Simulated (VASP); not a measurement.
# Ag3Os (P-6m2) in VASP: notebook

Runs on Ag3Os. Level: PBE. Tasks: single point, relaxation of shape and atoms at fixed volume, relaxation of cell and atoms.

Program: VASP 6.6.1. These are calculated values, not measurements. Logs are shortened: lines on timing, memory, paths and dates and some standing lists are left out, and cuts for length are marked.

## (1) The cell of the first run

Symmetry: P-6m2, No. 187, hexagonal system. Conventional cell: a = 2.795 Å, b = 2.795 Å, c = 9.803 Å, α = 90.00°, β = 90.00°, γ = 120.00°. Ag (site symmetry -6m2) has 12 Ag at 2.79 to 2.97 Å within 3.7 Å. Within 3.7 Å of Ag (site symmetry 3m) lie 9 Ag at 2.79 to 2.97 Å and 3 Os at 2.90 Å. Within 3.7 Å of Os (site symmetry -6m2) lie 6 Os at 2.79 Å and 6 Ag at 2.90 Å.

## (2) Single point, PBE

Input file INCAR:

```
ALGO = Fast
EDIFF = 1E-7
ENCUT = 520
GGA = PE
ISIF = 2
ISMEAR = 0
LASPH = True
LCHARG = False
LREAL = False
LWAVE = False
NBANDS = 51
NELM = 100
PREC = Accurate
SIGMA = 0.2
```

Input file KPOINTS:

```
k-points
0
Gamma
  8 4 2
```

Input file POSCAR:

```
Ag3Os
1.0
    1.3973509496     -2.4202828407      0.0000000000
   -4.1920528488     -2.4202828407      0.0000000000
    0.0000000000      0.0000000000     -9.8033641099
Ag Os
6 2
Direct
    0.5000000000      0.5000000000      1.0000000000
    1.0000000000      0.0000000000      1.0000000000
    0.0000000000      0.6666666667      0.2546670568
    0.5000000000      0.1666666667      0.2546670568
    0.0000000000      0.6666666667      0.7453329432
    0.5000000000      0.1666666667      0.7453329432
    0.5000000000      0.5000000000      0.5000000000
    1.0000000000      1.0000000000      0.5000000000
```

Potentials or basis: VASP PAW PBE potentials, release 64 (Ag, Os).

Launch:

```bash
$ cat potpaw_PBE.64/Ag/POTCAR potpaw_PBE.64/Os/POTCAR > POTCAR
$ mpirun -np 1 vasp_std > vasp.out
```

OUTCAR:

```text
EDIFF = 1E-7
   ENCUT = 520
   GGA = PE
   ISIF = 2
   ISMEAR = 0
   LASPH = True
   LREAL = False
   NELM = 100
   PREC = Accurate

 ion  position               nearest neighbor table
   1  0.500  0.500  0.000-   2 2.79   2 2.79   2 2.79   2 2.79   6 2.97   4 2.97   3 2.97   5 2.97
                             5 2.97   3 2.97
   2  0.000  0.000  0.000-   1 2.79   1 2.79   1 2.79   1 2.79   5 2.97   3 2.97   6 2.97   4 2.97
                             6 2.97   4 2.97
   3  0.000  0.667  0.255-   4 2.79   4 2.79   4 2.79   4 2.79   8 2.90   7 2.90   7 2.90   2 2.97
                             1 2.97   1 2.97
   4  0.500  0.167  0.255-   3 2.79   3 2.79   3 2.79   3 2.79   7 2.90   8 2.90   8 2.90   1 2.97
                             2 2.97   2 2.97
   5  0.000  0.667  0.745-   6 2.79   6 2.79   6 2.79   6 2.79   8 2.90   7 2.90   7 2.90   2 2.97
                             1 2.97   1 2.97
   6  0.500  0.167  0.745-   5 2.79   5 2.79   5 2.79   5 2.79   7 2.90   8 2.90   8 2.90   1 2.97
                             2 2.97   2 2.97
   7  0.500  0.500  0.500-   8 2.79   8 2.79   8 2.79   8 2.79   4 2.90   6 2.90   5 2.90   3 2.90
                             3 2.90   5 2.90
   8  0.000  0.000  0.500-   7 2.79   7 2.79   7 2.79   7 2.79   3 2.90   5 2.90   4 2.90   6 2.90
                             4 2.90   6 2.90

  LATTYP: Found a simple orthorhombic cell.
 ALAT       =     2.7947018992
 B/A-ratio  =     1.7320508076
 C/A-ratio  =     3.5078389265

  Lattice vectors:

 A1 = (   1.3973509496,  -2.4202828407,   0.0000000000)
 A2 = (  -4.1920528488,  -2.4202828407,   0.0000000000)
 A3 = (   0.0000000000,   0.0000000000,  -9.8033641099)

Analysis of symmetry for initial positions (statically):
=====================================================================
 Subroutine PRICEL returns following result:

  LATTYP: Found a hexagonal cell.
 ALAT       =     2.7947018992
 C/A-ratio  =     3.5078389265

  Lattice vectors:

 A1 = (  -1.3973509496,   2.4202828407,   0.0000000000)
 A2 = (   2.7947018992,   0.0000000000,   0.0000000000)
 A3 = (   0.0000000000,   0.0000000000,  -9.8033641099)

   2 primitive cells build up your supercell.

 Routine SETGRP: Setting up the symmetry group for a
 simple orthorhombic supercell.

 Subroutine GETGRP returns: Found  4 space group operations
 (whereof  4 operations were pure point group operations)
 out of a pool of  8 trial point group operations.

The static configuration has the point symmetry C_2v.

Analysis of symmetry for dynamics (positions and initial velocities):
=====================================================================
 Subroutine PRICEL returns following result:

  LATTYP: Found a hexagonal cell.
 ALAT       =     2.7947018992
 C/A-ratio  =     3.5078389265

  Lattice vectors:

 A1 = (  -1.3973509496,   2.4202828407,   0.0000000000)
 A2 = (   2.7947018992,   0.0000000000,   0.0000000000)
 A3 = (   0.0000000000,   0.0000000000,  -9.8033641099)

   2 primitive cells build up your supercell.

 Routine SETGRP: Setting up the symmetry group for a
 simple orthorhombic supercell.

 Subroutine GETGRP returns: Found  4 space group operations
 (whereof  4 operations were pure point group operations)
 out of a pool of  8 trial point group operations.

The dynamic configuration has the point symmetry C_2v.

 Subroutine INISYM returns: Found  4 space group operations
 (whereof  4 operations are pure point group operations),
 and found     2 'primitive' translations

----------------------------------------------------------------------------------------

                                     Primitive cell

  volume of cell :      66.3097

  direct lattice vectors                    reciprocal lattice vectors
    -1.397350950  2.420282841  0.000000000     0.000000000  0.413174850  0.000000000
     2.794701899  0.000000000  0.000000000     0.357819916  0.206587425  0.000000000
     0.000000000  0.000000000 -9.803364110     0.000000000  0.000000000 -0.102005800

  length of vectors
     2.794701899  2.794701899  9.803364110     0.413174850  0.413174850  0.102005800

  position of ions in fractional coordinates (direct lattice)
     0.000000000  0.000000000  0.000000000
     0.333333333  0.666666667  0.254667057
     0.333333333  0.666666667  0.745332943
     0.000000000  0.000000000  0.500000000

  ion indices of the primitive-cell ions
   primitive index   ion index
                 1           1
                 2           4
                 3           6
                 4           7

----------------------------------------------------------------------------------------

 KPOINTS: k-points

Automatic generation of k-mesh.
 Grid dimensions read from file:
 generate k-points for:    8    4    2

 Generating k-lattice:

  Cartesian coordinates                     Fractional coordinates (reciprocal lattice)
     0.022363745 -0.038735142  0.000000000     0.125000000  0.000000000  0.000000000
    -0.044727490 -0.025823428  0.000000000     0.000000000  0.250000000  0.000000000
     0.000000000  0.000000000 -0.051002900     0.000000000  0.000000000  0.500000000

  Length of vectors
     0.044727490  0.051646856  0.051002900

  Shift w.r.t. Gamma in fractional coordinates (k-lattice)
     0.000000000  0.000000000  0.000000000

 Subroutine IBZKPT returns following result:
 ===========================================

 Found     30 irreducible k-points:

 Following reciprocal coordinates:
            Coordinates               Weight
  0.000000  0.000000  0.000000      1.000000
  0.125000  0.000000  0.000000      2.000000
  0.250000  0.000000  0.000000      2.000000
  0.375000  0.000000  0.000000      2.000000
  0.500000  0.000000  0.000000      1.000000
  0.000000  0.250000  0.000000      2.000000
[... 16 lines left out ...]
  0.250000  0.250000  0.500000      4.000000
  0.375000  0.250000  0.500000      4.000000
 [... further k-points ...]
   k-points           NKPTS =     30   k-points in BZ     NKDIM =     30   number of bands    NBANDS=     51
   number of dos      NEDOS =    301   number of ions     NIONS =      8
   total plane-waves  NPLWV =  69120
   dimension x,y,z NGX =    24 NGY =   36 NGZ =   80
   dimension x,y,z NGXF=    48 NGYF=   72 NGZF=  160
   ions per type =               6   2
   NGX,Y,Z   is equivalent  to a cutoff of  14.28, 12.36, 13.57 a.u.
   NGXF,Y,Z  is equivalent  to a cutoff of  28.55, 24.73, 27.13 a.u.
 SYSTEM =  unknown system
   PREC   = accura    normal or accurate (medium, high low for compatibility)
   ISTART =      0    job   : 0-new  1-cont  2-samecut
   ICHARG =      2    charge: 1-file 2-atom 10-const
   ISPIN  =      1    spin polarized calculation?
   LNONCOLLINEAR =      F non collinear calculations
   LSORBIT =      F    spin-orbit coupling
   LASPH  =      T    aspherical Exc in radial PAW
   ENCUT  =  520.0 eV  38.22 Ry    6.18 a.u.   5.20  9.00 18.23*2*pi/ulx,y,z
   NELM   =    100;   NELMIN=  2; NELMDL= -5     # of ELM steps
   EDIFF  = 0.1E-06   stopping-criterion for ELM
   LREAL  =      F    real-space projection
   EDIFFG = 0.1E-05   stopping-criterion for IOM
   NSW    =      0    number of steps for IOM
   IBRION =     -1    ionic relax: 0-MD 1-quasi-New 2-CG
   NFREE  =      0    steps in history (QN), initial steepest desc. (CG)
   ISIF   =      2    stress and relaxation
   ISYM   =      2    0-nonsym 1-usesym 2-fastsym
   POTIM  = 0.5000    time-step for ionic-motion
   TEBEG  =    0.0;   TEEND  =   0.0 temperature during run
   PSTRESS=    0.0 pullay stress
   NELECT =      82.0000    total number of electrons
   NUPDOWN=      -1.0000    fix difference up-down
   EMIN   =  10.00;   EMAX   =-10.00  energy-range for DOS
   EFERMI =   0.00;   METHOD = LEGACY
   ISMEAR =     0;   SIGMA  =   0.20  broadening in eV -4-tet -1-fermi 0-gaus
   EFERMI_NEDOS =   21; number of points for ismear=-14 and -15
   IALGO  =     68    algorithm
   IMIX   =      4    mixing-type and parameters
     AMIX     =   0.40;   BMIX     =  1.00
     AMIX_MAG =   1.60;   BMIX_MAG =  1.00
  volume/ion in A,a.u.               =      16.58       111.87
  Fermi-wavevector in a.u.,A,eV,Ry     =   1.394688  2.635579 26.465452  1.945156
  Thomas-Fermi vector in A             =   2.518213
   LORBIT       =      0    0 simple, 1 ext, 2 COOP (PROOUT), +10 PAW based schemes
   GGA     = PE    functional components
   LHFCALC =     F    Hartree Fock is set to
   AEXX    =    0.0000 exact exchange contribution
   IVDW    =     0    specifies the selected vdW correction
   LEPSILON=     F    determine dielectric tensor
   LRPA    =     F    only Hartree local field effects (RPA)
 non-spin polarized calculation
 RMM-DIIS sequential band-by-band and
 Gauss-broadening in eV      SIGMA  =   0.20
  energy-cutoff  :      520.00
  volume of cell :      132.62
 maximum number of plane-waves:      3596
 NGX is ok and might be reduce to    24
   NGX = 11   NGY = 19   NGZ = 37

 number of electron      81.9999989 magnetization

 Free energy of the ion-electron system (eV)
  ---------------------------------------------------
  ext. energy  EPLUGINS =         0.00000000
  ---------------------------------------------------
  free energy    TOTEN  =       -35.70329859 eV

  energy without entropy =      -35.58025009  energy(sigma->0) =      -35.64177434

 E-fermi :   8.2761     XC(G=0): -12.5535

 val. band max:        8.2657697469   @ k =   0.2500   0.5000   0.5000
 cond. band min:       8.2895111946   @ k =   0.0000   0.2500   0.0000
 fundamental gap:      0.0237414476
 Fermi energy:         8.2760693975

 k-point     1 :       0.0000    0.0000    0.0000
  band No.  band energies     occupation
      1      -0.1389      2.00000
      2       1.3469      2.00000
      3       1.5914      2.00000
      4       1.7253      2.00000
      5       1.7800      2.00000
      6       1.8980      2.00000
[... 43 lines left out ...]
     50      13.7152      0.00000
     51      14.3272      0.00000
[... 1240 lines left out ...]
     50      14.7244      0.00000
     51      15.9344      0.00000

 [... further k-points ...]

------------------------ aborting loop because EDIFF is reached ----------------------------------------

  FORCE on cell =-STRESS in cart. coord.  units (eV):
  Direction    XX          YY          ZZ          XY          YZ          ZX
  --------------------------------------------------------------------------------------
  -------------------------------------------------------------------------------------
  Total       -0.0455550     -0.1670593     -0.1343078      0.1052259      0.0000000      0.0000000
  in kB       -0.5503507     -2.0182484     -1.6225762      1.2712367      0.0000000      0.0000000
  external PRESSURE =      -1.3970585 kB  Pullay stress =       0.0000000 kB

 VOLUME and BASIS-vectors are now :
 -----------------------------------------------------------------------------
  energy-cutoff  :      520.00
  volume of cell :      132.62
      direct lattice vectors                 reciprocal lattice vectors
     1.397350950 -2.420282841  0.000000000     0.178909958 -0.309881138  0.000000000
    -4.192052849 -2.420282841  0.000000000    -0.178909958 -0.103293713  0.000000000
     0.000000000  0.000000000 -9.803364110     0.000000000  0.000000000 -0.102005800

 POSITION                                       TOTAL-FORCE (eV/Angst)
 -----------------------------------------------------------------------------------
     -1.39735     -2.42028      0.00000         0.007090      0.004093     -0.000000
      0.00000      0.00000      0.00000         0.007090      0.004093      0.000000
     -2.79470     -1.61352     -2.49659        -0.012691     -0.007327     -0.009183
     -0.00000     -1.61352     -2.49659        -0.012691     -0.007327     -0.009183
     -2.79470     -1.61352     -7.30677        -0.012691     -0.007327      0.009183
     -0.00000     -1.61352     -7.30677        -0.012691     -0.007327      0.009183
     -1.39735     -2.42028     -4.90168         0.018293      0.010561     -0.000000
      0.00000      0.00000     -4.90168         0.018293      0.010561     -0.000000
 -----------------------------------------------------------------------------------
    total drift:                               -0.000005     -0.000003      0.000000

  FREE ENERGIE OF THE ION-ELECTRON SYSTEM (eV)
  ---------------------------------------------------
  free  energy   TOTEN  =       -35.7032985883 eV

  energy  without entropy=      -35.5802500872  energy(sigma->0) =      -35.64177434
```

Wall time 4 min (1 thread of Intel Xeon Platinum 8259CL at 2.50GHz (Skylake/Cascade Lake), shared host); peak memory 0.34 GiB.

What came out:

- Free energy: -35.7033 eV
- Pressure: -0.1 GPa
- Largest force: 0.021 eV/Å
- Band gap on the k mesh: zero (bands 41 and 42 overlap by 1.85 eV)

Forces in eV/Å, atoms in the order of the input:
```
Ag   0.007  0.004  0.000
Ag   0.007  0.004  0.000
Ag  -0.013 -0.007 -0.009
Ag  -0.013 -0.007 -0.009
Ag  -0.013 -0.007  0.009
Ag  -0.013 -0.007  0.009
Os   0.018  0.011  0.000
Os   0.018  0.011  0.000
```

Caveat: spin-orbit coupling is left out, which moves the levels of the heavy elements.

## (3) Relaxation of shape and atoms at fixed volume, PBE (15.09 Å³/atom)

Input file INCAR:

```
SYSTEM = Ag3Os
ALGO = Fast
EDIFF = 1E-6
EDIFFG = -0.01
ENCUT = 600
GGA = PE
IBRION = 2
ISIF = 4
ISMEAR = 0
LASPH = .TRUE.
LCHARG = .FALSE.
LREAL = .FALSE.
LWAVE = .FALSE.
NELM = 80
NSW = 50
PREC = Accurate
SIGMA = 0.1
```

Input file KPOINTS:

```
k-points
0
G
  12 12 4
  0 0 0
```

Input file POSCAR:

```
Ag3Os
1.0
    2.7200962604      0.0000000000      0.0000000000
   -1.3600481302      2.3556724623      0.0000000000
    0.0000000000      0.0000000000      9.4171385251
Ag Os
3 1
Direct
    0.0000000000      0.0000000000      0.0000000000
    0.6666666667      0.3333333333      0.7476675274
    0.6666666667      0.3333333333      0.2523324726
    0.0000000000      0.0000000000      0.5000000000
```

Potentials or basis: VASP PAW PBE potentials, release 64 (Ag, Os).

Launch:

```bash
$ cat potpaw_PBE.64/Ag/POTCAR potpaw_PBE.64/Os/POTCAR > POTCAR
$ mpirun -np 1 vasp_std > vasp.out
```

OUTCAR:

```text
SYSTEM = Ag3Os
   EDIFF = 1E-6
   EDIFFG = -0.01
   ENCUT = 600
   GGA = PE
   IBRION = 2
   ISIF = 4
   ISMEAR = 0
   LASPH = .TRUE.
   LREAL = .FALSE.
   NELM = 80
   NSW = 50
   PREC = Accurate

 ion  position               nearest neighbor table
   1  0.000  0.000  0.000-   2 2.85   3 2.85   2 2.85   3 2.85   2 2.85   3 2.85
   2  0.667  0.333  0.748-   4 2.81   4 2.81   4 2.81   1 2.85   1 2.85   1 2.85
   3  0.667  0.333  0.252-   4 2.81   4 2.81   4 2.81   1 2.85   1 2.85   1 2.85
   4  0.000  0.000  0.500-   2 2.81   3 2.81   2 2.81   3 2.81   2 2.81   3 2.81

  LATTYP: Found a hexagonal cell.
 ALAT       =     2.7200962604
 C/A-ratio  =     3.4620607595

  Lattice vectors:

 A1 = (   2.7200962604,   0.0000000000,   0.0000000000)
 A2 = (  -1.3600481302,   2.3556724623,   0.0000000000)
 A3 = (   0.0000000000,   0.0000000000,   9.4171385251)
[... 340 lines left out ...]
  free energy    TOTEN  =       -17.55668598 eV

  energy without entropy =      -17.54615702  energy(sigma->0) =      -17.55142150

 E-fermi :   9.7804     XC(G=0): -13.1255

 val. band max:        9.7439276383   @ k =   0.3333   0.0833   0.2500
 cond. band min:       9.8075623208   @ k =   0.5000   0.0000   0.5000
 fundamental gap:      0.0636346825
 Fermi energy:         9.7804484827

 k-point     1 :       0.0000    0.0000    0.0000
  band No.  band energies     occupation
      1       0.5521      2.00000
      2       2.1258      2.00000
      3       2.3538      2.00000
      4       2.4547      2.00000
      5       4.2216      2.00000
      6       4.4760      2.00000
[... 637 lines left out ...]
     23      11.0822      0.00000
     24      13.3092      0.00000

 [... further k-points ...]

------------------------ aborting loop because EDIFF is reached ----------------------------------------

  FORCE on cell =-STRESS in cart. coord.  units (eV):
  Direction    XX          YY          ZZ          XY          YZ          ZX
  --------------------------------------------------------------------------------------
  -------------------------------------------------------------------------------------
  Total        6.4842036      6.4842036      6.5383449      0.0000000     -0.0000000     -0.0000000
  in kB      172.1666736    172.1666736    173.6042165      0.0000000     -0.0000000     -0.0000000
  external PRESSURE =     172.6458546 kB  Pullay stress =       0.0000000 kB
[... 19 lines left out ...]
  FREE ENERGIE OF THE ION-ELECTRON SYSTEM (eV)
  ---------------------------------------------------
  free  energy   TOTEN  =       -17.5566859804 eV

  energy  without entropy=      -17.5461570190  energy(sigma->0) =      -17.55142150

 reached required accuracy - stopping structural energy minimisation
```

Run time: 3.9 min. Hardware: 1 thread of Intel Xeon Platinum 8259CL at 2.50GHz (Skylake/Cascade Lake), shared host; peak memory 0.27 GiB.

Results:

```
Free energy                  : -17.5567 eV
Energy gained by relaxing    : 0.4 meV/atom
Ionic steps                  : 5
Pressure after relaxing      : 17.3 GPa
Largest force after relaxing : 0.006 eV/Å
Band gap on the k mesh       : zero (an odd number of electrons rules out a gap without spin polarisation)
```

Forces in eV/Å, atoms in the order of the input:
```
Ag   0.000  0.000  0.000
Ag   0.000  0.000  0.006
Ag   0.000  0.000 -0.006
Os   0.000  0.000  0.000
```

The path:
```tsv
step	energy change (eV)	largest force (eV/Å)	pressure (GPa)	volume (Å³)
1	0.0000	0.0944	17.54	60.34
2	-0.0015	0.0469	17.30	60.34
3	-0.0015	0.0450	17.29	60.34
4	-0.0017	0.0110	17.28	60.34
5	-0.0017	0.0061	17.26	60.34
```

Final structure:
```xyz
4
Lattice="2.7250 0.0000 0.0000 -1.3625 2.3599 0.0000 0.0000 0.0000 9.3833" Properties=species:S:1:pos:R:3 pbc="T T T"
Ag    0.0000    0.0000    0.0000
Ag    1.3625    0.7866    7.0236
Ag    1.3625    0.7866    2.3597
Os    0.0000    0.0000    4.6916
```

Caveat: spin-orbit coupling is left out, which moves the levels of the heavy elements.

[end of part 1 of 2]
